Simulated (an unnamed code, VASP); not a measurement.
# Two plane-wave programs on Si2Mo

```xyz
3
Lattice="-1.5950 1.5950 3.8129 1.5950 -1.5950 3.8129 1.5950 1.5950 -3.8129" Properties=species:S:1:pos:R:3 pbc="T T T"
Si    0.0000    0.0000    2.5551
Si    0.0000    0.0000    5.0707
Mo    0.0000    0.0000    0.0000
```

Change from the starting cell: strain +0.000 along x and y, -0.025 along z, atoms carried along.

Alike in both runs: task single point; functional PBEsol; k mesh 20 × 20 × 20; occupations gaussian, width 0.15 eV; no spin polarisation.

```csv
,VASP,unnamed code
version,VASP 6.6.1,unnamed code
potentials or method,"VASP PAW PBE potentials, release 64 (Si, Mo_sv)","scalar-relativistic, plane waves, PAW"
plane-wave cutoff (eV),520,420
valence electrons in the cell,22,22
```

```csv
,VASP,unnamed code,unnamed code less VASP
gap on the k mesh at the Fermi level (eV),none,none,-
pressure (GPa),7.1,6.6,-0.43
"traceless stress, the component that is largest in VASP (GPa)",8.02,8.00,-0.022
rms of the force components (eV/Å),0.038,0.037,-0.0019
```

VASP's potentials were made for PBE, not for PBEsol. Atom by atom the forces differ by 0.002 eV/Å (rms over components). A gap of «none» marks a metal or a gap that the smearing closes.

Time and hardware:

|  | VASP | unnamed code |
| --- | --- | --- |
| wall time | not given | 8.3 s |
| run on | 1 core | 2 threads |
| processor | Intel Xeon 6975P-C (Granite Rapids) | Arm Neoverse V2 |
| launch command | `mpirun -np 1 vasp_std > vasp.out` | `dft run input.yaml --threads 2 --pin off --max-ram 5120MiB --backend cpu --events-out ev --progress --plain --runs-dir out` |

Each time is that of a single run on a host shared with other jobs, which can slow it. A time includes anything else that the run computed. The unnamed code was a development build. These times show the scale of the cost.
